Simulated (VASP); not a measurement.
# SrB (C2/m) in VASP: a series of runs, part 2 of 2

VASP 6.6.1. Earlier steps stand in the parts before.

## (3) Relaxation of cell and atoms, PBE

Input file INCAR:

```
ALGO = Normal
EDIFF = 1E-7
EDIFFG = -0.04
ENCUT = 500
GGA = PE
GGA_COMPAT = F
IBRION = 2
ISIF = 3
ISMEAR = 0
LASPH = T
LCHARG = F
LREAL = F
LWAVE = F
NELM = 120
NELMIN = 4
NSW = 90
PREC = Accurate
SIGMA = 0.1
```

Input file KPOINTS:

```
k-points
0
Gamma
  6 6 6
```

Input file POSCAR:

```
SrB
1.0
    2.9116047975     -2.3843134653      0.0000000000
    2.9116047975      2.3843134653      0.0000000000
   -0.9032927573      0.0000000000      3.4537108178
Sr B
1 1
Direct
    0.5000000000      0.5000000000      0.0000000000
    0.0000000000      0.0000000000      0.5000000000
```

Potentials or basis: VASP PAW PBE potentials, release 64 (Sr_sv, B).

On the command line:

```sh
$ cat potpaw_PBE.64/Sr_sv/POTCAR potpaw_PBE.64/B/POTCAR > POTCAR
$ mpirun -np 1 vasp_std > vasp.out
```

OUTCAR:

```text
EDIFF = 1E-7
   EDIFFG = -0.04
   ENCUT = 500
   GGA = PE
   IBRION = 2
   ISIF = 3
   ISMEAR = 0
   LASPH = T
   LREAL = F
   NELM = 120
   NELMIN = 4
   NSW = 90
   PREC = Accurate

 ion  position               nearest neighbor table
   1  0.500  0.500  0.000-   2 2.98   2 2.98   2 2.98   2 2.98   2 3.01   2 3.01
   2  0.000  0.000  0.500-   1 2.98   1 2.98   1 2.98   1 2.98   1 3.01   1 3.01

  LATTYP: Found a base centered monoclinic cell.
 ALAT       =     5.8232095950
 B/A-ratio  =     0.8189001019
 C/A-ratio  =     0.6130436769
 COS(beta)  =    -0.2530315575

  Lattice vectors:

 A1 = (   2.9116047975,  -2.3843134653,   0.0000000000)
 A2 = (   2.9116047975,   2.3843134653,   0.0000000000)
 A3 = (  -0.9032927573,   0.0000000000,   3.4537108178)

Analysis of symmetry for initial positions (statically):
=====================================================================
 Subroutine PRICEL returns:
[... 909 lines left out ...]
      3     -12.8245      2.00000
      4     -12.7759      2.00000
      5      -2.8395      2.00000
      6       3.6111      0.51162
      7       4.6621      0.00000
      8       4.8351      0.00000
      9       7.1524      0.00000
     10       7.4090      0.00000

 [... further k-points ...]

[... ionic steps 4 to 10 ...]

--------------------------------------- Ionic step       11  -------------------------------------------

 number of electron      13.0000000 magnetization

------------------------ aborting loop because EDIFF is reached ----------------------------------------
[... 67 lines left out ...]
--------------------------------------- Ionic step       13  -------------------------------------------

 number of electron      12.9999999 magnetization

 Free energy of the ion-electron system (eV)
  ---------------------------------------------------
  ext. energy  EPLUGINS =         0.00000000
  ---------------------------------------------------
  free energy    TOTEN  =        -6.46557773 eV

  energy without entropy =       -6.45565582  energy(sigma->0) =       -6.46061677

 E-fermi :   2.9266     XC(G=0):  -9.4800

 val. band max:        2.9251399600   @ k =  -0.1667   0.5000   0.1667
 cond. band min:       2.9333156374   @ k =   0.5000   0.1667   0.1667
 fundamental gap:      0.0081756774
 Fermi energy:         2.9265950571
[... 341 lines left out ...]
  FREE ENERGIE OF THE ION-ELECTRON SYSTEM (eV)
  ---------------------------------------------------
  free  energy   TOTEN  =        -6.4655777284 eV

  energy  without entropy=       -6.4556558154  energy(sigma->0) =       -6.46061677

 reached required accuracy - stopping structural energy minimisation
```

OSZICAR:

```text
N       E                     dE             d eps       ncg     rms          rms(c)
DAV:   1     0.462538315618E+02    0.46254E+02   -0.61959E+03  1368   0.106E+03
DAV:   2    -0.354838531975E+01   -0.49802E+02   -0.48573E+02  1656   0.198E+02
DAV:   3    -0.621298111847E+01   -0.26646E+01   -0.26419E+01  2148   0.410E+01
[... 147 lines left out ...]
DAV:   3    -0.646537221629E+01    0.39765E-02   -0.12573E-02  2042   0.925E-01    0.328E-01
DAV:   4    -0.646552258794E+01   -0.15037E-03   -0.73221E-04  1684   0.222E-01    0.134E-01
DAV:   5    -0.646556733750E+01   -0.44750E-04   -0.24202E-04  2288   0.124E-01    0.472E-02
DAV:   6    -0.646557684331E+01   -0.95058E-05   -0.12899E-05  1678   0.336E-02    0.135E-02
DAV:   7    -0.646557782582E+01   -0.98251E-06   -0.94127E-07  1938   0.926E-03    0.305E-03
DAV:   8    -0.646557772839E+01    0.97421E-07   -0.98724E-08  1010   0.272E-03
  13 F= -.64655777E+01 E0= -.64606168E+01  d E =-.625834E-02
```

Wall time 3.3 min (1 thread of Intel Xeon Platinum 8375C at 2.90GHz (Ice Lake), shared host); peak memory 0.2 GiB.

What came out:

```
Free energy                           : -6.4656 eV
Relaxed volume                        : 21.69 Å³/atom
Relaxed cell                          : a = 3.514 Å, b = 3.514 Å, c = 3.514 Å, α = 90.10°, β = 90.10°, γ = 89.70°
Space group after relaxing (to 0.1 Å) : Pm-3m (No. 221)
Energy gained by relaxing             : 138.3 meV/atom
Ionic steps                           : 13
Pressure after relaxing               : 0.0 GPa
Band gap on the k mesh                : zero (an odd number of electrons rules out a gap without spin polarisation)
```

Stress tensor (GPa, compression positive):
```
-0.16  0.00  0.06
 0.00  0.21  0.00
 0.06  0.00  0.03
```

The path:
```
step  energy change (eV)  largest force (eV/Å)  pressure (GPa)  volume (Å³)
   1              0.0000                0.0000           -0.88        47.95
   2             -0.0453                0.0000           -0.65        47.02
   3             -0.1792                0.0000            0.33        44.02
   4              0.0573                0.0000            9.13        37.12
   5             -0.2183                0.0000            1.27        42.60
   6             -0.2255                0.0000            2.49        41.22
   7             -0.2415                0.0000            1.60        41.80
   8             -0.2416                0.0000            1.64        41.76
   9             -0.2598                0.0000            0.66        42.69
  10             -0.2696                0.0000           -1.06        44.55
  11             -0.2703                0.0000           -0.73        44.17
  12             -0.2748                0.0000           -0.37        43.79
  13             -0.2765                0.0000            0.03        43.38
```

Final structure:
```cif
data_structure
_symmetry_space_group_name_H-M 'P 1'
_symmetry_Int_Tables_number 1
_cell_length_a 3.5136
_cell_length_b 3.5136
_cell_length_c 3.5136
_cell_angle_alpha 90.105
_cell_angle_beta 90.105
_cell_angle_gamma 89.699
_cell_volume 43.38
loop_
_atom_site_label
_atom_site_type_symbol
_atom_site_fract_x
_atom_site_fract_y
_atom_site_fract_z
_atom_site_occupancy
Sr1 Sr 0.50000 0.50000 0.00000 1
B1 B 0.00000 0.00000 0.50000 1
```

Levels at points of the mesh, in eV from the Fermi level:
| k point | band 4 | band 5 | band 6 | band 7 | band 8 | band 9 | band 10 |
| --- | --- | --- | --- | --- | --- | --- | --- |
| (0.00, 0.00, 0.00) | -16.74 | -7.29 | 1.46 | 1.46 | 2.04 | 2.05 | 2.05 |
| (0.50, 0.00, 0.00) | -16.67 | -5.27 | -2.84 | 1.12 | 1.13 | 2.51 | 7.30 |
| (0.50, 0.50, 0.00) | -16.61 | -5.47 | -0.56 | -0.53 | 1.88 | 2.67 | 4.88 |
| (0.00, 0.00, 0.50) | -16.67 | -5.27 | -2.84 | 1.10 | 1.15 | 2.51 | 7.30 |
| (0.50, 0.00, 0.50) | -16.61 | -5.47 | -0.55 | -0.54 | 1.88 | 2.67 | 4.89 |
| (0.50, 0.50, 0.50) | -17.21 | -3.79 | -2.00 | -1.99 | -1.98 | 7.37 | 7.43 |

Caveat: an odd number of electrons without spin polarisation forces a metal; a magnetic or distorted state may lie lower.
